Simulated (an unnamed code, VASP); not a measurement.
**GaP in VASP and in the unnamed code**

Contents of INCAR:

```
SYSTEM = GaP
  ALGO = Normal
  DIPOL = 0.5 0.5 0.381
  EDIFF = 1E-6
  ENCUT = 400
  GGA = PE
  GGA_COMPAT = .FALSE.
  IDIPOL = 3
  ISIF = 2
  ISMEAR = 0
  IVDW = 12
  LASPH = .TRUE.
  LCHARG = .FALSE.
  LDIPOL = .TRUE.
  LREAL = .FALSE.
  LWAVE = .FALSE.
  NBANDS = 26
  NELM = 120
  NELMDL = -8
  PREC = Accurate
  SIGMA = 0.05
```

Contents of KPOINTS:

```
k-points
0
G
  9 9 1
  0 0 0
```

POSCAR

```
GaP
1.0
    3.8812078748      0.0000000000      0.0000000000
   -1.9406039374      3.3612246170      0.0000000000
    0.0000000000      0.0000000000     18.2936109799
Ga P
2 2
Direct
    0.3333333333      0.6666666667      0.2676784532
    0.6666666667      0.3333333333      0.5167711826
    0.6666666667      0.3333333333      0.2459875202
    0.3333333333      0.6666666667      0.4950802496
```

Input for the unnamed code:

```yaml
crystal:
  lattice:
    - [3.8812078748, 0.0, 0.0]
    - [-1.9406039374, 3.361224617, 0.0]
    - [0.0, 0.0, 18.2936109799]
  atoms:
    - { symbol: Ga, position: [0.3333333333, 0.6666666667, 0.2676784532] }
    - { symbol: P, position: [0.6666666667, 0.3333333333, 0.2459875202] }
    - { symbol: Ga, position: [0.6666666667, 0.3333333333, 0.5167711826] }
    - { symbol: P, position: [0.3333333333, 0.6666666667, 0.4950802496] }
basis:
  ecutwfc: 420
kpoints:
  mp_grid: { grid: [9, 9, 1] }
hamiltonian:
  xc: pbe
  pseudopotentials: { kind: paw, paw: { folder: soft_1 } }
  dispersion: d3bj
scf:
  occupations: { method: gaussian, width: 0.05 }
output:
  forces: true
  eigenvalues: true
efield:
  axis: 3
  dipole_correction: true
  ramp_width: 0.04
```

Alike in both runs: task single point; functional PBE; dispersion D3(BJ); k mesh 9 × 9 × 1; occupations gaussian, width 0.05 eV; no spin polarisation.

|  | VASP | unnamed code |
| --- | --- | --- |
| version | VASP 6.6.1 | unnamed code |
| potentials or method | VASP PAW PBE potentials, release 64 (Ga_d, P), cutoff 400 eV | scalar-relativistic, plane waves, PAW |
| valence electrons in the cell | 36 | 36 |

|  | VASP | unnamed code | unnamed code less VASP |
| --- | --- | --- | --- |
| gap on the k mesh at the Fermi level (eV) | 0.88 | 0.87 | -0.014 |
| least direct gap on the mesh (eV) | 1.27 | 1.27 | -0.004 |
| rms of the force components (eV/Å) | 0.040 | 0.040 | -0.0004 |

Cost of the runs:

- unnamed code: 6.5 s of wall time on 1 thread of an AMD EPYC 7R43 (Zen 3), started by `dft run input.yaml --threads 1 --pin off --max-ram 3072MiB --backend cpu --events-out ev --progress --plain --runs-dir out`.

Each time is that of a single run on a shared host, so it is rough. A time includes anything else that the run computed. The unnamed code was a development build. These times show the scale of the cost.
